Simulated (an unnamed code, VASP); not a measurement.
**CdS in VASP and in the unnamed code**

INCAR

```
SYSTEM = CdS
PREC = Accurate ; ENCUT = 500
EDIFF = 1E-6 ; ISMEAR = 0
SIGMA = 0.1 ; LREAL = .False.
LASPH = .True. ; NELM = 120
ALGO = Normal ; ISIF = 2
LWAVE = .False. ; LCHARG = .False.
NBANDS = 16 ; GGA_COMPAT = .False.
```

File KPOINTS:

```
regular mesh
0
Gamma
  6 6 6
  0 0 0
```

Contents of POSCAR:

```
CdS
1.0
    0.0000000000      2.9200000000      2.9200000000
    2.9200000000      0.0000000000      2.9200000000
    2.9200000000      2.9200000000      0.0000000000
Cd S
1 1
Direct
    0.0000000000      0.0000000000      0.0000000000
    0.2500000000      0.2500000000      0.2500000000
```

Input for the unnamed code:

```yaml
crystal:
  lattice:
    - [0.0, 2.92, 2.92]
    - [2.92, 0.0, 2.92]
    - [2.92, 2.92, 0.0]
  atoms:
    - { symbol: Cd, position: [0.0, 0.0, 0.0] }
    - { symbol: S, position: [0.25, 0.25, 0.25] }
basis:
  ecutwfc: 420
kpoints:
  mp_grid: { grid: [6, 6, 6] }
hamiltonian:
  xc: lda
  pseudopotentials: { kind: paw, paw: { folder: soft_1 } }
scf:
  occupations: { method: gaussian, width: 0.1 }
output:
  forces: true
  stress: true
  eigenvalues: true
```

Alike in both runs: task single point; functional LDA; k mesh 6 × 6 × 6; occupations gaussian, width 0.1 eV; no spin polarisation.

|  | VASP | unnamed code |
| --- | --- | --- |
| version | VASP 6.6.1 | unnamed code |
| potentials or method | VASP PAW LDA potentials, release 64 (Cd, S), cutoff 500 eV | scalar-relativistic, plane waves, PAW |
| valence electrons in the cell | 18 | 26 |

|  | VASP | unnamed code | unnamed code less VASP |
| --- | --- | --- | --- |
| gap on the k mesh at the Fermi level (eV) | 0.88 | 0.85 | -0.028 |
| least direct gap on the mesh (eV) | 0.88 | 0.85 | -0.028 |
| pressure (GPa) | -2.2 | -2.6 | -0.44 |

LDA's correlation is that of Perdew and Zunger in VASP and of Perdew and Wang (1992) in the unnamed code. VASP's potentials hold 18 valence electrons a cell and the unnamed code's 26, so a difference there can come from the potentials and not from the codes.

Run times:

- unnamed code: 0.37 s of wall time on 4 threads of an Intel Xeon 6975P-C (Granite Rapids), started by `dft run input.yaml --threads 4 --pin off --max-ram 10240MiB --backend cpu --events-out ev --progress --plain --runs-dir out`.

Each time is that of a single run on a host shared with other jobs, which can slow it. A time includes anything else that the run computed. The unnamed code was a development build.
